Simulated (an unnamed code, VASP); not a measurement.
## BiPt2C: VASP beside the unnamed code

Contents of INCAR:

```
PREC = Accurate
ENCUT = 700
EDIFF = 1E-6
ISMEAR = 0
SIGMA = 0.1
LREAL = F
LASPH = T
NELM = 120
ALGO = Normal
ISIF = 2
LWAVE = F
LCHARG = T
GGA = PS
LELF = T
LVHAR = T
NBANDS = 36
GGA_COMPAT = F
```

File KPOINTS:

```
regular mesh
0
Gamma
  12 12 8
```

POSCAR

```
BiPt2C
1.0
    4.2751190903      0.0000000000      0.0000000000
   -2.1375595451      3.7023617364      0.0000000000
    0.0000000000      0.0000000000      4.9531477622
Bi Pt C
1 2 1
Direct
    0.3333333300      0.6666666700      0.0000000000
    0.0000000000      0.0000000000      0.2117877889
    0.0000000000      0.0000000000      0.7882122111
    0.6666666700      0.3333333300      0.5000000000
```

Input for the unnamed code:

```yaml
crystal:
  lattice:
    - [4.2751190903, 0.0, 0.0]
    - [-2.1375595451, 3.7023617364, 0.0]
    - [0.0, 0.0, 4.9531477622]
  atoms:
    - { symbol: Bi, position: [0.33333333, 0.66666667, 0.0] }
    - { symbol: Pt, position: [0.0, 0.0, 0.2117877889] }
    - { symbol: Pt, position: [0.0, 0.0, 0.7882122111] }
    - { symbol: C, position: [0.66666667, 0.33333333, 0.5] }
basis:
  ecutwfc: 420
kpoints:
  mp_grid: { grid: [12, 12, 8] }
hamiltonian:
  xc: pbesol
scf:
  occupations: { method: gaussian, width: 0.1 }
output:
  forces: true
  stress: true
  eigenvalues: true
```

Alike in both runs: task single point; functional PBEsol; k mesh 12 × 12 × 8; occupations gaussian, width 0.1 eV; no spin polarisation.

```csv
,VASP,unnamed code
version,VASP 6.6.1,unnamed code
potentials or method,"VASP PAW PBE potentials, release 64 (Bi_d, Pt_sv_GW, C)","scalar-relativistic, plane waves, PAW"
plane-wave cutoff (eV),700,420
valence electrons in the cell,55,55
```

|  | VASP | unnamed code | unnamed code less VASP |
| --- | --- | --- | --- |
| gap on the k mesh at the Fermi level (eV) | none | none | - |
| pressure (GPa) | 18.6 | 18.4 | -0.24 |
| traceless stress, the component that is largest in VASP (GPa) | 36.67 | 36.27 | -0.397 |
| rms of the force components (eV/Å) | 6.673 | 6.603 | -0.0701 |

VASP's potentials were made for PBE, not for PBEsol. Atom by atom the forces differ by 0.070 eV/Å (rms over components). A gap of «none» marks a metal or a gap that the smearing closes.

Neither program's run includes spin-orbit coupling.

Cost of the runs:

- unnamed code: 11 s of wall time on 1 thread (processor not recorded), started by `dft run input.yaml --threads 1 --pin off --max-ram 1331MiB --backend cpu --events-out ev --progress --plain --runs-dir out`.

Each time is that of a single run on a host shared with other jobs, which can slow it. A run may also have computed things that aren't shown. The unnamed code was a development build.
